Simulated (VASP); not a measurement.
# Be6S (P6/mmm) in VASP: further runs

The runs below take Be6S through relaxation of cell and atoms, single point, with PBE.

All numbers are computed with VASP 6.6.1; they aren't measurements. Logs are shortened: lines on timing, memory, paths and dates and some standing lists are left out, and cuts for length are marked.

## (1) The cell of the first run

It takes space group P6/mmm (No. 191, hexagonal). Conventional cell: a = 4.020 Å, b = 4.020 Å, c = 4.805 Å, α = 90.00°, β = 90.00°, γ = 120.00°. Be (site symmetry mmm) has 6 Be at 2.01 to 2.40 Å within 2.7 Å. Be (site symmetry mmm) has 2 S at 2.01 Å and 6 Be at 2.01 to 2.40 Å within 2.7 Å. Within 2.7 Å of S (site symmetry 6/mmm) lie 6 Be at 2.01 Å.

The cell was generated, and may not be a known phase.

## (2) Relaxation of cell and atoms, PBE

Input file INCAR:

```
PREC = Accurate
ENCUT = 600
EDIFF = 1E-7
ISMEAR = 0
SIGMA = 0.2
LREAL = F
LASPH = T
NELM = 120
ALGO = Normal
ISIF = 3
LWAVE = F
LCHARG = F
GGA = PE
IBRION = 2
NSW = 36
EDIFFG = -0.08
GGA_COMPAT = F
NELMIN = 4
```

Input file KPOINTS:

```
regular mesh
0
Gamma
  5 5 4
```

Input file POSCAR:

```
Be6S
1.0
    4.0199743100      0.0000000000      0.0000000000
   -2.0099871500      3.4813998800      0.0000000000
    0.0000000000      0.0000000000      4.8053824800
Be S
6 1
Direct
    0.5000000000      0.0000000000      0.0000000000
    0.0000000000      0.5000000000      0.0000000000
    0.5000000000      0.5000000000      0.0000000000
    0.5000000000      0.0000000000      0.5000000000
    0.0000000000      0.5000000000      0.5000000000
    0.5000000000      0.5000000000      0.5000000000
    0.0000000000      0.0000000000      0.5000000000
```

Potentials or basis: VASP PAW PBE potentials, release 64 (Be, S).

Run with:

```sh
> cat potpaw_PBE.64/Be/POTCAR potpaw_PBE.64/S/POTCAR > POTCAR
> mpirun -np 1 vasp_std > vasp.out
```

OUTCAR:

```text
PREC = Accurate
   ENCUT = 600
   EDIFF = 1E-7
   ISMEAR = 0
   LREAL = F
   LASPH = T
   NELM = 120
   ISIF = 3
   GGA = PE
   IBRION = 2
   NSW = 36
   EDIFFG = -0.08
   NELMIN = 4

 ion  position               nearest neighbor table
   1  0.500  0.000  0.000-   3 2.01   3 2.01   2 2.01   2 2.01
   2  0.000  0.500  0.000-   3 2.01   3 2.01   1 2.01   1 2.01
   3  0.500  0.500  0.000-   2 2.01   2 2.01   1 2.01   1 2.01
   4  0.500  0.000  0.500-   7 2.01   7 2.01   6 2.01   6 2.01   5 2.01   5 2.01
   5  0.000  0.500  0.500-   6 2.01   6 2.01   7 2.01   7 2.01   4 2.01   4 2.01
   6  0.500  0.500  0.500-   5 2.01   5 2.01   4 2.01   4 2.01   7 2.01   7 2.01
   7  0.000  0.000  0.500-   4 2.01   4 2.01   5 2.01   5 2.01   6 2.01   6 2.01

  LATTYP: Found a hexagonal cell.
 ALAT       =     4.0199743100
 C/A-ratio  =     1.1953764152

  Lattice vectors:

 A1 = (   4.0199743100,   0.0000000000,   0.0000000000)
 A2 = (  -2.0099871500,   3.4813998800,   0.0000000000)
 A3 = (   0.0000000000,   0.0000000000,   4.8053824800)

Analysis of symmetry for initial positions (statically):
=====================================================================
 Subroutine PRICEL returns:
 Original cell was already a primitive cell.

 Routine SETGRP: Setting up the symmetry group for a
 hexagonal supercell.

 Subroutine GETGRP returns: Found 24 space group operations
 (whereof 24 operations were pure point group operations)
 out of a pool of 24 trial point group operations.

The static configuration has the point symmetry D_6h.

Analysis of symmetry for dynamics (positions and initial velocities):
=====================================================================
 Subroutine PRICEL returns:
 Original cell was already a primitive cell.

 Routine SETGRP: Setting up the symmetry group for a
 hexagonal supercell.

 Subroutine GETGRP returns: Found 24 space group operations
 (whereof 24 operations were pure point group operations)
 out of a pool of 24 trial point group operations.

The dynamic configuration has the point symmetry D_6h.

 Subroutine INISYM returns: Found 24 space group operations
 (whereof 24 operations are pure point group operations),
 and found     1 'primitive' translations

----------------------------------------------------------------------------------------

                                     Primitive cell

  volume of cell :      67.2520

  direct lattice vectors                    reciprocal lattice vectors
     4.019974310  0.000000000  0.000000000     0.248757809  0.143620387  0.000000000
    -2.009987150  3.481399880  0.000000000     0.000000000  0.287240775  0.000000000
     0.000000000  0.000000000  4.805382480     0.000000000  0.000000000  0.208099980

  length of vectors
     4.019974310  4.019974312  4.805382480     0.287240775  0.287240775  0.208099980

  position of ions in fractional coordinates (direct lattice)
     0.500000000  0.000000000  0.000000000
     0.000000000  0.500000000  0.000000000
     0.500000000  0.500000000  0.000000000
     0.500000000  0.000000000  0.500000000
     0.000000000  0.500000000  0.500000000
     0.500000000  0.500000000  0.500000000
     0.000000000  0.000000000  0.500000000

  ion indices of the primitive-cell ions
   primitive index   ion index
                 1           1
                 2           2
                 3           3
                 4           4
                 5           5
                 6           6
                 7           7

----------------------------------------------------------------------------------------

 KPOINTS: regular mesh

Automatic generation of k-mesh.
 Grid dimensions read from file:
 generate k-points for:    5    5    4

 Generating k-lattice:

  Cartesian coordinates                     Fractional coordinates (reciprocal lattice)
     0.049751562  0.028724077  0.000000000     0.200000000  0.000000000  0.000000000
     0.000000000  0.057448155  0.000000000     0.000000000  0.200000000  0.000000000
     0.000000000  0.000000000  0.052024995     0.000000000  0.000000000  0.250000000

  Length of vectors
     0.057448155  0.057448155  0.052024995

  Shift w.r.t. Gamma in fractional coordinates (k-lattice)
     0.000000000  0.000000000  0.000000000

 Subroutine IBZKPT returns following result:
 ===========================================

 Found     15 irreducible k-points:

 Following reciprocal coordinates:
            Coordinates               Weight
  0.000000  0.000000  0.000000      1.000000
  0.200000  0.000000  0.000000      6.000000
  0.400000  0.000000  0.000000      6.000000
  0.200000  0.200000  0.000000      6.000000
  0.400000  0.200000  0.000000      6.000000
  0.000000  0.000000  0.250000      2.000000
  0.200000  0.000000  0.250000     12.000000
  0.400000  0.000000  0.250000     12.000000
  0.200000  0.200000  0.250000     12.000000
  0.400000  0.200000  0.250000     12.000000
  0.000000  0.000000  0.500000      1.000000
  0.200000  0.000000  0.500000      6.000000
  0.400000  0.000000  0.500000      6.000000
  0.200000  0.200000  0.500000      6.000000
  0.400000  0.200000  0.500000      6.000000
   k-points           NKPTS =     15   k-points in BZ     NKDIM =     15   number of bands    NBANDS=     13
   number of dos      NEDOS =    301   number of ions     NIONS =      7
   total plane-waves  NPLWV =  40960
   dimension x,y,z NGX =    32 NGY =   32 NGZ =   40
   dimension x,y,z NGXF=    64 NGYF=   64 NGZF=   80
   ions per type =               6   1
   NGX,Y,Z   is equivalent  to a cutoff of  13.23, 13.23, 13.84 a.u.
   NGXF,Y,Z  is equivalent  to a cutoff of  26.47, 26.47, 27.68 a.u.
 SYSTEM =  unknown system
   PREC   = accura    normal or accurate (medium, high low for compatibility)
   ISTART =      0    job   : 0-new  1-cont  2-samecut
   ICHARG =      2    charge: 1-file 2-atom 10-const
   ISPIN  =      1    spin polarized calculation?
   LNONCOLLINEAR =      F non collinear calculations
   LSORBIT =      F    spin-orbit coupling
   LASPH  =      T    aspherical Exc in radial PAW
   ENCUT  =  600.0 eV  44.10 Ry    6.64 a.u.   8.03  8.03  9.60*2*pi/ulx,y,z
   NELM   =    120;   NELMIN=  4; NELMDL= -5     # of ELM steps
   EDIFF  = 0.1E-06   stopping-criterion for ELM
   LREAL  =      F    real-space projection
   EDIFFG = -.8E-01   stopping-criterion for IOM
   NSW    =     36    number of steps for IOM
   IBRION =      2    ionic relax: 0-MD 1-quasi-New 2-CG
   NFREE  =      1    steps in history (QN), initial steepest desc. (CG)
   ISIF   =      3    stress and relaxation
   ISYM   =      2    0-nonsym 1-usesym 2-fastsym
   POTIM  = 0.5000    time-step for ionic-motion
   TEBEG  =    0.0;   TEEND  =   0.0 temperature during run
   PSTRESS=    0.0 pullay stress
   NELECT =      18.0000    total number of electrons
   NUPDOWN=      -1.0000    fix difference up-down
   EMIN   =  10.00;   EMAX   =-10.00  energy-range for DOS
   EFERMI =   0.00;   METHOD = LEGACY
   ISMEAR =     0;   SIGMA  =   0.20  broadening in eV -4-tet -1-fermi 0-gaus
   EFERMI_NEDOS =   21; number of points for ismear=-14 and -15
   IALGO  =     38    algorithm
   IMIX   =      4    mixing-type and parameters
     AMIX     =   0.40;   BMIX     =  1.00
     AMIX_MAG =   1.60;   BMIX_MAG =  1.00
  volume/ion in A,a.u.               =       9.61        64.83
  Fermi-wavevector in a.u.,A,eV,Ry     =   1.055028  1.993714 15.144426  1.113084
  Thomas-Fermi vector in A             =   2.190211
   LORBIT       =      0    0 simple, 1 ext, 2 COOP (PROOUT), +10 PAW based schemes
   GGA     = PE    functional components
   LHFCALC =     F    Hartree Fock is set to
   AEXX    =    0.0000 exact exchange contribution
   IVDW    =     0    specifies the selected vdW correction
   LEPSILON=     F    determine dielectric tensor
   LRPA    =     F    only Hartree local field effects (RPA)
 conjugate gradient relaxation of ions
 non-spin polarized calculation
 Gauss-broadening in eV      SIGMA  =   0.20
  energy-cutoff  :      600.00
  volume of cell :       67.25
 maximum number of plane-waves:      2262
   NGX = 17   NGY = 17   NGZ = 19

--------------------------------------- Ionic step        1  -------------------------------------------

 number of electron      18.0000000 magnetization

 Free energy of the ion-electron system (eV)
  ---------------------------------------------------
  ext. energy  EPLUGINS =         0.00000000
  ---------------------------------------------------
  free energy    TOTEN  =       -20.76166552 eV

  energy without entropy =      -20.70745233  energy(sigma->0) =      -20.73455892

 E-fermi :   6.7000     XC(G=0): -10.3635

 val. band max:        6.6631123498   @ k =   0.2000   0.2000   0.5000
 cond. band min:       6.7044434977   @ k =   0.4000   0.2000   0.0000
 fundamental gap:      0.0413311478
 Fermi energy:         6.6999708371

 k-point     1 :       0.0000    0.0000    0.0000
  band No.  band energies     occupation
      1      -9.5259      2.00000
      2      -1.0447      2.00000
      3      -1.0447      2.00000
      4      -0.5619      2.00000
      5      -0.0828      2.00000
      6       2.6299      2.00000
      7       5.3133      2.00000
      8       5.8571      2.00000
      9       7.1927      0.00049
     10       8.1688      0.00000
     11       8.1688      0.00000
     12       8.3074      0.00000
     13       8.3074      0.00000
[... 506 lines left out ...]
  energy  without entropy=      -21.7834081084  energy(sigma->0) =      -21.80266228

--------------------------------------- Ionic step        8  -------------------------------------------

 number of electron      18.0000000 magnetization

 Free energy of the ion-electron system (eV)
  ---------------------------------------------------
  ext. energy  EPLUGINS =         0.00000000
  ---------------------------------------------------
  free energy    TOTEN  =       -21.83376568 eV

  energy without entropy =      -21.79343940  energy(sigma->0) =      -21.81360254

 E-fermi :   4.5228     XC(G=0):  -9.4569

 val. band max:        4.4267445727   @ k =   0.4000   0.0000   0.2500
 cond. band min:       4.5513387123   @ k =   0.4000   0.2000   0.0000
 fundamental gap:      0.1245941396
 Fermi energy:         4.5227589044

 k-point     1 :       0.0000    0.0000    0.0000
  band No.  band energies     occupation
      1     -10.4875      2.00000
      2      -2.1089      2.00000
      3      -2.1089      2.00000
      4      -1.8243      2.00000
      5      -1.3153      2.00000
      6       1.4007      2.00000
      7       2.5059      2.00000
      8       3.5926      2.00000
      9       4.7967      0.05271
     10       5.9560      0.00000
     11       5.9560      0.00000
     12       6.0302      0.00000
     13       6.0302      0.00000
[... 256 lines left out ...]
  FREE ENERGIE OF THE ION-ELECTRON SYSTEM (eV)
  ---------------------------------------------------
  free  energy   TOTEN  =       -21.8337656790 eV

  energy  without entropy=      -21.7934394045  energy(sigma->0) =      -21.81360254

 reached required accuracy - stopping structural energy minimisation
```

Run time: 1.9 min. Hardware: 1 thread of Intel Xeon (Emerald Rapids), shared host; peak memory 0.19 GiB.

What came out:

```
Free energy                           : -21.8338 eV
Relaxed volume                        : 12.36 Å³/atom
Relaxed cell                          : a = 4.299 Å, b = 4.299 Å, c = 5.405 Å, α = 90.00°, β = 90.00°, γ = 120.00°
Space group after relaxing (to 0.1 Å) : P6/mmm (No. 191)
Energy gained by relaxing             : 153.2 meV/atom
Ionic steps                           : 8
Pressure after relaxing               : 0.2 GPa
Band gap on the k mesh                : zero (bands 9 and 10 overlap by 1.61 eV)
```

The path:
| step | energy change (eV) | largest force (eV/Å) | pressure (GPa) | volume (Å³) |
| --- | --- | --- | --- | --- |
| 1 | 0.0000 | 0.0000 | 23.41 | 67.25 |
| 2 | -0.9663 | 0.0000 | -0.32 | 81.79 |
| 3 | -0.9698 | 0.0000 | 0.79 | 80.74 |
| 4 | -0.9697 | 0.0000 | 0.49 | 81.02 |
| 5 | -0.9917 | 0.0000 | 0.40 | 81.80 |
| 6 | -1.0449 | 0.0000 | 0.30 | 84.10 |
| 7 | -1.0603 | 0.0000 | 0.17 | 88.55 |
| 8 | -1.0721 | 0.0000 | 0.19 | 86.51 |

Final structure:
```
CELL_PARAMETERS angstrom
4.29906 0.00000 0.00000
-2.14953 3.72310 0.00000
0.00000 0.00000 5.40495
ATOMIC_POSITIONS crystal
Be 0.50000 0.00000 0.00000
Be 0.00000 0.50000 0.00000
Be 0.50000 0.50000 0.00000
Be 0.50000 0.00000 0.50000
Be 0.00000 0.50000 0.50000
Be 0.50000 0.50000 0.50000
S 0.00000 0.00000 0.50000
```

Levels at points of the mesh, in eV from the Fermi level:
```tsv
k point	band 5	band 6	band 7	band 8	band 9	band 10	band 11	band 12	band 13
(0.00, 0.00, 0.00)	-5.84	-3.12	-2.02	-0.93	0.27	1.43	1.43	1.51	1.51
(0.00, 0.00, 0.50)	-3.92	-2.55	-2.42	-1.87	1.02	1.02	1.38	1.63	1.63
```

Caveat: the k points lie up to 0.34 Å⁻¹ apart in the final cell, too coarse for converged energies and pressures of a metal; the volume moved by over 15 % at a fixed basis, so the end points are rough.

(Part 1 of 2 ends here.)

The gap in the log of VASP goes by the Fermi energy; the results here count the filled bands.